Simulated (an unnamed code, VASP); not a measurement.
**MgCd3Se3 in VASP and in the unnamed code**

```xyz
7
Lattice="4.1235 0.0000 0.0000 0.0000 4.1235 0.0000 0.0000 0.0000 9.5421" Properties=species:S:1:pos:R:3 pbc="T T T"
Mg    0.0000    0.0000    4.7710
Cd    2.0617    2.0617    2.6508
Cd    2.0617    2.0617    6.8913
Cd    0.0000    0.0000    0.0000
Se    0.0000    0.0000    3.2004
Se    0.0000    0.0000    6.3417
Se    2.0617    2.0617    0.0000
```

Change from the starting cell: species swapped into the Ca3BN3 type (P4/mmm, No. 123).

Alike in both runs: task relaxation of cell and atoms; functional PBE; k mesh 4 × 4 × 2; occupations gaussian, width 0.2 eV; no spin polarisation.

```csv
,VASP,unnamed code
version,VASP 6.6.1,unnamed code
potentials or method,"VASP PAW PBE potentials, release 64 (Mg, Cd, Se), cutoff 600 eV","scalar-relativistic, plane waves, PAW"
valence electrons in the cell,56,118
```

```csv
,VASP,unnamed code,unnamed code less VASP
"gap on the k mesh at the Fermi level, each at its own relaxed structure (eV)",none,none,-
relaxed volume (Å³/atom),25.39,25.63,+0.243
relaxed length of the cell vector where the two differ most (Å),10.758,10.886,+0.1281
```

A gap of «none» marks a metal or a gap that the smearing closes. VASP's potentials hold 56 valence electrons a cell and the unnamed code's 118, so a difference there can come from the potentials and not from the codes.

The k mesh is coarse, so the values compare programs but aren't converged.

Time and hardware:

|  | VASP | unnamed code |
| --- | --- | --- |
| wall time | not given | 72 s |
| run on | 1 core | 1 thread |
| processor | Intel Xeon 8259CL | Intel Xeon Platinum 8259CL (Skylake/Cascade Lake) |
| launch command | `mpirun -np 1 vasp_std > vasp.out` | `dft run input.yaml --threads 1 --pin off --max-ram 2560MiB --backend cpu --events-out ev --progress --plain --runs-dir out` |

Each run was timed once on a shared host, so it is rough. The unnamed code's time covers its whole relaxation, of 8 steps. The unnamed code was a development build. These times show the scale of the cost.
